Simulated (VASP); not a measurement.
Input of a VASP 6.6.1 run:

POSCAR

```
TiO2
1.0
    0.0000000000      2.3968272579      2.3968272579
    2.3968272579      0.0000000000      2.3968272579
    2.3968272579      2.3968272579      0.0000000000
Ti O
1 2
Direct
    0.0000000000      0.0000000000      0.0000000000
    0.2500000000      0.2500000000      0.2500000000
    0.7500000000      0.7500000000      0.7500000000
```

The input INCAR.step1:

```
PREC = Accurate ; ENCUT = 520
EDIFF = 1E-5 ; ISMEAR = 0
SIGMA = 0.01 ; LREAL = F
LASPH = T ; NELM = 60
ALGO = Normal ; ISIF = 2
LWAVE = T ; LCHARG = F
NBANDS = 19 ; GGA = PE
KPAR = 2
```

The input INCAR.step2:

```
PREC = Accurate ; ENCUT = 520
EDIFF = 1E-7 ; ISMEAR = 0
SIGMA = 0.01 ; LREAL = F
LASPH = T ; NELM = 60
ALGO = Normal ; ISIF = 2
LWAVE = F ; LCHARG = F
GGA = PE ; LHFCALC = T
HFSCREEN = 0.2079 ; PRECFOCK = Normal
NBANDS = 19 ; ISTART = 1
KPAR = 2
```

File KPOINTS:

```
regular mesh
0
Gamma
  6 6 6
```

Potentials or basis: VASP PAW PBE potentials, release 64 (Ti_sv, O).

The run is started by

```console
$ cat potpaw_PBE.64/Ti_sv/POTCAR potpaw_PBE.64/O/POTCAR > POTCAR
$ cp INCAR.step1 INCAR
$ mpirun -np 2 vasp_std > vasp.out
$ cp INCAR.step2 INCAR
$ mpirun -np 2 vasp_std > vasp.out
```

**Question.** Estimate the pressure.

**Answer.** -2.9 GPa.

**Question.** What does it give for the band gap on the k mesh?

**Answer.** 2.60 eV (least direct gap 3.32 eV).

Caveat: the structure was generated, so it needn't be the stable form of TiO2; the PAW data sets were made with another functional, which shifts forces and pressure a little. A k mesh can miss the band edges.

Timing: the HSE06 single point behind this (3 atoms in its input) took 20 min (wall time) on 2 MPI ranks of Intel Xeon 6975P-C (Granite Rapids). The host was shared with other jobs.
